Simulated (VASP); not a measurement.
Wanted: the native input for a VASP 6.6.1 run.

```
Task                   : single point
Functional             : PBEsol
Potentials or basis    : VASP PAW PBE potentials, release 64 (Zn, Be, O)
Cutoff                 : 520 eV
k mesh                 : 6 × 6 × 1
Occupations            : fermi-dirac, width 0.05 eV
Spin                   : no spin polarisation
Dipole correction      : no
Further INCAR settings : ALGO = Normal; EDIFF = 1e-06; NBANDS = 91
```

The structure of Be3Zn7O10 (an interface model) lies in POSCAR:

```
Be3Zn7O10
1.0
    3.2299238636      0.0000000000      0.0000000000
   -1.6149619318      2.7971961181      0.0000000000
    0.0000000000      0.0000000000     24.0977593041
Zn Be O
7 3 10
Direct
    0.6666670000      0.3333330000      0.1143910000
    0.6666670000      0.3333330000      0.3305240000
    0.6666670000      0.3333330000      0.5465300000
    0.6666670000      0.3333330000      0.7626280000
    0.3333330000      0.6666670000      0.2225150000
    0.3333330000      0.6666670000      0.4385310000
    0.3333330000      0.6666670000      0.6545000000
    0.6666670000      0.3333330000      0.9418360000
    0.3333330000      0.6666670000      0.8621350000
    0.3333330000      0.6666670000      0.0227480000
    0.3333330000      0.6666670000      0.0892570000
    0.3333330000      0.6666670000      0.3048650000
    0.3333330000      0.6666670000      0.5208810000
    0.3333330000      0.6666670000      0.7368790000
    0.3333330000      0.6666670000      0.9269700000
    0.6666670000      0.3333330000      0.1967940000
    0.6666670000      0.3333330000      0.4128700000
    0.6666670000      0.3333330000      0.6288920000
    0.6666670000      0.3333330000      0.8451580000
    0.6666670000      0.3333330000      0.0070430000
```

One way to write it, as run:

INCAR

```
SYSTEM = Be3Zn7O10
PREC = Accurate ; ENCUT = 520
EDIFF = 1E-6 ; ISMEAR = -1
SIGMA = 0.05 ; LREAL = .False.
LASPH = .True. ; NELM = 120
ALGO = Normal ; ISIF = 2
LWAVE = .False. ; LCHARG = .True.
GGA = PS ; LELF = .True.
LVHAR = .True. ; NBANDS = 91
GGA_COMPAT = .False.
```

KPOINTS

```
regular mesh
0
Gamma
  6 6 1
  0 0 0
```

Potentials or basis: VASP PAW PBE potentials, release 64 (Zn, Be, O).

The run is started by

```console
$ cat potpaw_PBE.64/Zn/POTCAR potpaw_PBE.64/Be/POTCAR potpaw_PBE.64/O/POTCAR > POTCAR
$ mpirun -np 1 vasp_std > vasp.out
```

Results of the run:

```json
{"Pressure": "-5.4 GPa", "Largest force": "0.058 eV/Å", "Band gap on the k mesh": "0.90 eV"}
```

Caveat: the PAW data sets were made with another functional, which shifts forces and pressure a little.

It took 3.2 min on 1 thread of Intel(R) Xeon(R) Processor (Emerald Rapids), with other jobs on the host, peak memory 0.36 GiB.
